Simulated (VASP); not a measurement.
# Al (P6_3/mmc) in VASP: notebook

The runs below take Al through single point, relaxation of cell and atoms, with PBEsol.

Program: VASP 6.6.1. These are calculated values, not measurements. Logs are shortened: lines on timing, memory, paths and dates and some standing lists are left out, and cuts for length are marked.

**1. The cell of the first run**

The structure is hexagonal, space group P6_3/mmc (No. 194). The conventional cell has a = 2.852 Å, b = 2.852 Å, c = 4.712 Å, α = 90.00°, β = 90.00°, γ = 120.00°. Within 3.8 Å of Al (site symmetry -6m2) lie 12 Al at 2.85 to 2.87 Å.

This isn't the form of Al at room conditions, which is fcc.

**2. Single point, PBEsol**

Input file INCAR:

```
SYSTEM = Al
PREC = Accurate
ENCUT = 500
EDIFF = 1E-6
ISMEAR = -1
SIGMA = 0.08
LREAL = .FALSE.
LASPH = .TRUE.
NELM = 120
ALGO = Normal
ISIF = 2
LWAVE = .FALSE.
LCHARG = .TRUE.
GGA = PS
LELF = .TRUE.
LVHAR = .TRUE.
NBANDS = 10
GGA_COMPAT = .FALSE.
```

Input file KPOINTS:

```
regular mesh
0
G
  15 15 8
  0 0 0
```

Input file POSCAR:

```
Al
1.0
    2.8515366873      0.0000000000      0.0000000000
   -1.4257683436      2.4695032110      0.0000000000
    0.0000000000      0.0000000000      4.7118818574
Al
2
Direct
    0.3333333333      0.6666666667      0.2500000000
    0.6666666667      0.3333333333      0.7500000000
```

Potentials or basis: VASP PAW PBE potentials, release 64 (Al).

On the command line:

```
> cat potpaw_PBE.64/Al/POTCAR > POTCAR
> mpirun -np 1 vasp_std > vasp.out
```

OUTCAR:

```text
SYSTEM = Al
   PREC = Accurate
   ENCUT = 500
   EDIFF = 1E-6
   ISMEAR = -1
   LREAL = .FALSE.
   LASPH = .TRUE.
   NELM = 120
   ISIF = 2
   GGA = PS

 ion  position               nearest neighbor table
   1  0.333  0.667  0.250-   2 2.87   2 2.87   2 2.87   2 2.87   2 2.87   2 2.87
   2  0.667  0.333  0.750-   1 2.87   1 2.87   1 2.87   1 2.87   1 2.87   1 2.87

  LATTYP: Found a hexagonal cell.
 ALAT       =     2.8515366873
 C/A-ratio  =     1.6524009242

  Lattice vectors:

 A1 = (   2.8515366873,   0.0000000000,   0.0000000000)
 A2 = (  -1.4257683436,   2.4695032110,   0.0000000000)
 A3 = (   0.0000000000,   0.0000000000,   4.7118818574)

Analysis of symmetry for initial positions (statically):
=====================================================================
 Subroutine PRICEL returns:
 Original cell was already a primitive cell.

 Routine SETGRP: Setting up the symmetry group for a
 hexagonal supercell.

 Subroutine GETGRP returns: Found 24 space group operations
 (whereof 12 operations were pure point group operations)
 out of a pool of 24 trial point group operations.

The static configuration has the point symmetry D_3d.
 The point group associated with its full space group is D_6h.

Analysis of symmetry for dynamics (positions and initial velocities):
=====================================================================
 Subroutine PRICEL returns:
 Original cell was already a primitive cell.

 Routine SETGRP: Setting up the symmetry group for a
 hexagonal supercell.

 Subroutine GETGRP returns: Found 24 space group operations
 (whereof 12 operations were pure point group operations)
 out of a pool of 24 trial point group operations.

The dynamic configuration has the point symmetry D_3d.
 The point group associated with its full space group is D_6h.

 Subroutine INISYM returns: Found 24 space group operations
 (whereof 12 operations are pure point group operations),
 and found     1 'primitive' translations

----------------------------------------------------------------------------------------

                                     Primitive cell

  volume of cell :      33.1805

  direct lattice vectors                    reciprocal lattice vectors
     2.851536687  0.000000000  0.000000000     0.350688106  0.202469872  0.000000000
    -1.425768344  2.469503211  0.000000000     0.000000000  0.404939745  0.000000000
     0.000000000  0.000000000  4.711881857     0.000000000  0.000000000  0.212229430

  length of vectors
     2.851536687  2.851536687  4.711881857     0.404939745  0.404939745  0.212229430

  position of ions in fractional coordinates (direct lattice)
     0.333333333  0.666666667  0.250000000
     0.666666667  0.333333333  0.750000000

  ion indices of the primitive-cell ions
   primitive index   ion index
                 1           1
                 2           2

----------------------------------------------------------------------------------------

 KPOINTS: regular mesh

Automatic generation of k-mesh.
 Grid dimensions read from file:
 generate k-points for:   15   15    8

 Generating k-lattice:

  Cartesian coordinates                     Fractional coordinates (reciprocal lattice)
     0.023379207  0.013497991  0.000000000     0.066666667  0.000000000  0.000000000
     0.000000000  0.026995983  0.000000000     0.000000000  0.066666667  0.000000000
     0.000000000  0.000000000  0.026528679     0.000000000  0.000000000  0.125000000

  Length of vectors
     0.026995983  0.026995983  0.026528679

  Shift w.r.t. Gamma in fractional coordinates (k-lattice)
     0.000000000  0.000000000  0.000000000

 Subroutine IBZKPT returns following result:
 ===========================================

 Found    135 irreducible k-points:

 Following reciprocal coordinates:
            Coordinates               Weight
  0.000000  0.000000  0.000000      1.000000
  0.066667  0.000000  0.000000      6.000000
  0.133333  0.000000  0.000000      6.000000
  0.200000  0.000000  0.000000      6.000000
  0.266667  0.000000  0.000000      6.000000
  0.333333  0.000000  0.000000      6.000000
[... 16 lines left out ...]
  0.333333  0.200000  0.000000     12.000000
  0.400000  0.200000  0.000000      6.000000
 [... further k-points ...]
   k-points           NKPTS =    135   k-points in BZ     NKDIM =    135   number of bands    NBANDS=     10
   number of dos      NEDOS =    301   number of ions     NIONS =      2
   total plane-waves  NPLWV =  20736
   dimension x,y,z NGX =    24 NGY =   24 NGZ =   36
   dimension x,y,z NGXF=    48 NGYF=   48 NGZF=   72
   ions per type =               2
   NGX,Y,Z   is equivalent  to a cutoff of  13.99, 13.99, 12.70 a.u.
   NGXF,Y,Z  is equivalent  to a cutoff of  27.98, 27.98, 25.40 a.u.
 SYSTEM =  Al
   PREC   = accura    normal or accurate (medium, high low for compatibility)
   ISTART =      0    job   : 0-new  1-cont  2-samecut
   ICHARG =      2    charge: 1-file 2-atom 10-const
   ISPIN  =      1    spin polarized calculation?
   LNONCOLLINEAR =      F non collinear calculations
   LSORBIT =      F    spin-orbit coupling
   LASPH  =      T    aspherical Exc in radial PAW
   ENCUT  =  500.0 eV  36.75 Ry    6.06 a.u.   5.20  5.20  8.59*2*pi/ulx,y,z
   NELM   =    120;   NELMIN=  2; NELMDL= -5     # of ELM steps
   EDIFF  = 0.1E-05   stopping-criterion for ELM
   LREAL  =      F    real-space projection
   EDIFFG = 0.1E-04   stopping-criterion for IOM
   NSW    =      0    number of steps for IOM
   IBRION =     -1    ionic relax: 0-MD 1-quasi-New 2-CG
   NFREE  =      0    steps in history (QN), initial steepest desc. (CG)
   ISIF   =      2    stress and relaxation
   ISYM   =      2    0-nonsym 1-usesym 2-fastsym
   POTIM  = 0.5000    time-step for ionic-motion
   TEBEG  =    0.0;   TEEND  =   0.0 temperature during run
   PSTRESS=    0.0 pullay stress
   NELECT =       6.0000    total number of electrons
   NUPDOWN=      -1.0000    fix difference up-down
   EMIN   =  10.00;   EMAX   =-10.00  energy-range for DOS
   EFERMI =   0.00;   METHOD = LEGACY
   ISMEAR =    -1;   SIGMA  =   0.08  broadening in eV -4-tet -1-fermi 0-gaus
   EFERMI_NEDOS =   21; number of points for ismear=-14 and -15
   IALGO  =     38    algorithm
   IMIX   =      4    mixing-type and parameters
     AMIX     =   0.40;   BMIX     =  1.00
     AMIX_MAG =   1.60;   BMIX_MAG =  1.00
  volume/ion in A,a.u.               =      16.59       111.96
  Fermi-wavevector in a.u.,A,eV,Ry     =   0.925758  1.749429 11.660579  0.857028
  Thomas-Fermi vector in A             =   2.051647
   LORBIT       =      0    0 simple, 1 ext, 2 COOP (PROOUT), +10 PAW based schemes
   GGA     = PS    functional components
   LHFCALC =     F    Hartree Fock is set to
   AEXX    =    0.0000 exact exchange contribution
   IVDW    =     0    specifies the selected vdW correction
   LEPSILON=     F    determine dielectric tensor
   LRPA    =     F    only Hartree local field effects (RPA)
 non-spin polarized calculation
  energy-cutoff  :      500.00
  volume of cell :       33.18
 maximum number of plane-waves:       857
 NGX is ok and might be reduce to    24

 number of electron       6.0000000 magnetization

 Free energy of the ion-electron system (eV)
  ---------------------------------------------------
  ext. energy  EPLUGINS =         0.00000000
  ---------------------------------------------------
  free energy    TOTEN  =        -8.12880011 eV

  energy without entropy =       -8.11243002  energy(sigma->0) =       -8.12061506

 E-fermi :   7.9049     XC(G=0): -10.2380

 val. band max:        7.8932851017   @ k =   0.3333   0.0667   0.5000
 cond. band min:       7.9074640863   @ k =   0.3333   0.0000   0.1250
 fundamental gap:      0.0141789846
 Fermi energy:         7.9048631119

 k-point     1 :       0.0000    0.0000    0.0000
  band No.  band energies     occupation
      1      -3.2013      2.00000
      2       3.2606      2.00000
      3       3.3784      2.00000
      4      18.5921      0.00000
      5      18.5921      0.00000
      6      18.9716      0.00000
      7      18.9716      0.00000
      8      19.7993      0.00000
      9      21.7433      0.00000
     10      21.9982      0.00000

 k-point     2 :       0.0667    0.0000    0.0000
  band No.  band energies     occupation
      1      -3.0935      2.00000
      2       3.3608      2.00000
      3       3.4839      2.00000
      4      16.6183      0.00000
      5      17.4732      0.00000
      6      18.6724      0.00000
      7      20.2738      0.00000
      8      20.5749      0.00000
      9      21.6297      0.00000
     10      22.1904      0.00000

 k-point     3 :       0.1333    0.0000    0.0000
  band No.  band energies     occupation
      1      -2.7706      2.00000
      2       3.6612      2.00000
      3       3.7987      2.00000
      4      14.1316      0.00000
      5      16.3708      0.00000
      6      17.6958      0.00000
      7      19.8189      0.00000
      8      19.9685      0.00000
      9      21.6036      0.00000
     10      21.6050      0.00000

 k-point     4 :       0.2000    0.0000    0.0000
  band No.  band energies     occupation
      1      -2.2342      2.00000
      2       4.1618      2.00000
      3       4.3170      2.00000
      4      11.7188      0.00000
      5      15.4510      0.00000
      6      16.5320      0.00000
      7      17.6565      0.00000
      8      18.0954      0.00000
      9      20.8660      0.00000
     10      21.4322      0.00000

 k-point     5 :       0.2667    0.0000    0.0000
  band No.  band energies     occupation
      1      -1.4867      2.00000
      2       4.8622      2.00000
      3       5.0226      2.00000
      4       9.4649      0.00000
      5      14.7161      0.00000
      6      15.0445      0.00000
      7      15.4213      0.00000
      8      16.7981      0.00000
      9      20.2189      0.00000
     10      20.6408      0.00000

 k-point     6 :       0.3333    0.0000    0.0000
  band No.  band energies     occupation
      1      -0.5316      2.00000
      2       5.7610      2.00000
      3       5.8117      2.00000
      4       7.4905      1.98881
      5      13.3192      0.00000
      6      13.3461      0.00000
      7      14.1659      0.00000
      8      16.0058      0.00000
      9      19.7337      0.00000
     10      20.0350      0.00000
[... 183 lines left out ...]
 k-point    21 :       0.2000    0.2000    0.0000
  band No.  band energies     occupation
      1      -0.3202      2.00000
      2       5.9611      2.00000
      3       6.0621      2.00000
      4       8.9690      0.00000
      5       9.1893      0.00000
      6      14.4818      0.00000
      7      14.9562      0.00000
      8      15.7737      0.00000
      9      15.7830      0.00000
     10      21.7517      0.00000

 k-point    22 :       0.2667    0.2000    0.0000
  band No.  band energies     occupation
      1       0.7313      2.00000
      2       6.4760      2.00000
      3       6.9550      1.99999
      4       7.5296      1.98180
      5       8.6992      0.00010
      6      12.9005      0.00000
      7      13.4007      0.00000
      8      14.8704      0.00000
      9      15.0423      0.00000
     10      21.7378      0.00000

 k-point    23 :       0.3333    0.2000    0.0000
  band No.  band energies     occupation
      1       1.9808      2.00000
      2       5.0285      2.00000
      3       7.7749      1.67087
      4       8.1281      0.11571
      5       8.8967      0.00001
      6      11.2210      0.00000
      7      11.8149      0.00000
      8      14.4717      0.00000
      9      14.7198      0.00000
     10      21.5294      0.00000

 k-point    24 :       0.4000    0.2000    0.0000
  band No.  band energies     occupation
      1       3.3421      2.00000
      2       3.5039      2.00000
      3       7.8317      1.42760
      4       9.1581      0.00000
      5       9.5374      0.00000
      6      10.0101      0.00000
      7      10.8266      0.00000
      8      14.3501      0.00000
      9      14.6175      0.00000
     10      21.4535      0.00000

 [... further k-points ...]

------------------------ aborting loop because EDIFF is reached ----------------------------------------

  FORCE on cell =-STRESS in cart. coord.  units (eV):
  Direction    XX          YY          ZZ          XY          YZ          ZX
  --------------------------------------------------------------------------------------
  -------------------------------------------------------------------------------------
  Total       -0.2397121     -0.2397121     -0.2410541     -0.0000000     -0.0000000      0.0000000
  in kB      -11.5749078    -11.5749078    -11.6397114     -0.0000000     -0.0000000      0.0000000
  external PRESSURE =     -11.5965090 kB  Pullay stress =       0.0000000 kB

 VOLUME and BASIS-vectors are now :
 -----------------------------------------------------------------------------
  energy-cutoff  :      500.00
  volume of cell :       33.18
      direct lattice vectors                 reciprocal lattice vectors
     2.851536687  0.000000000  0.000000000     0.350688106  0.202469872  0.000000000
    -1.425768344  2.469503211  0.000000000     0.000000000  0.404939745  0.000000000
     0.000000000  0.000000000  4.711881857     0.000000000  0.000000000  0.212229430

 POSITION                                       TOTAL-FORCE (eV/Angst)
 -----------------------------------------------------------------------------------
     -0.00000      1.64634      1.17797         0.000000      0.000000      0.000000
      1.42577      0.82317      3.53391        -0.000000      0.000000      0.000000
 -----------------------------------------------------------------------------------
    total drift:                                0.000000     -0.000000     -0.000000

  FREE ENERGIE OF THE ION-ELECTRON SYSTEM (eV)
  ---------------------------------------------------
  free  energy   TOTEN  =        -8.1288001147 eV

  energy  without entropy=       -8.1124300150  energy(sigma->0) =       -8.12061506
```

Wall time 30 s (1 thread of Intel Xeon 8481C, shared host); peak memory 0.17 GiB.

Results:

```
Free energy            : -8.1288 eV
Pressure               : -1.2 GPa
Band gap on the k mesh : zero (bands 3 and 4 overlap by 7.21 eV)
```

Caveat: the PAW data sets were made with another functional, which shifts forces and pressure a little.

**3. Single point, PBEsol**

Input file INCAR:

```
  ALGO = Normal
  EDIFF = 1E-6
  ENCUT = 500
  GGA = PS
  GGA_COMPAT = F
  ISIF = 2
  ISMEAR = -1
  LASPH = T
  LCHARG = F
  LREAL = F
  LWAVE = F
  NBANDS = 10
  NELM = 120
  PREC = Accurate
  SIGMA = 0.08
```

Input file KPOINTS:

```
k-points
0
Gamma
  15 15 8
```

Input file POSCAR:

```
Al
1.0
    2.8515057940      0.0000000000      0.0000000000
   -1.4257528970      2.4694764567      0.0000000000
    0.0000000000      0.0000000000      4.7107584750
Al
2
Direct
    0.3333333333      0.6666666667      0.2500000000
    0.6666666667      0.3333333333      0.7500000000
```

Potentials or basis: VASP PAW PBE potentials, release 64 (Al).

On the command line:

```
> cat potpaw_PBE.64/Al/POTCAR > POTCAR
> mpirun -np 1 vasp_std > vasp.out
```

It took 20 s on 1 thread of Intel Xeon 8481C, shared host; peak memory 0.17 GiB.

The run converged. Its results:

```yaml
Free_energy: -8.1289 eV
Pressure: -1.1 GPa
Band_gap_on_the_k_mesh: zero (bands 3 and 4 overlap by 7.21 eV)
```

Levels at points of the mesh, in eV from the Fermi level:
| k point | band 1 | band 2 | band 3 | band 4 | band 5 | band 6 | band 7 |
| --- | --- | --- | --- | --- | --- | --- | --- |
| (0.00, 0.00, 0.00) | -11.11 | -4.64 | -4.52 | 10.69 | 10.69 | 11.07 | 11.07 |
| (0.00, 0.00, 0.50) | -9.45 | -9.45 | 3.20 | 3.20 | 11.90 | 11.90 | 11.90 |

Caveat: the PAW data sets were made with another functional, which shifts forces and pressure a little.

[end of part 1 of 2]
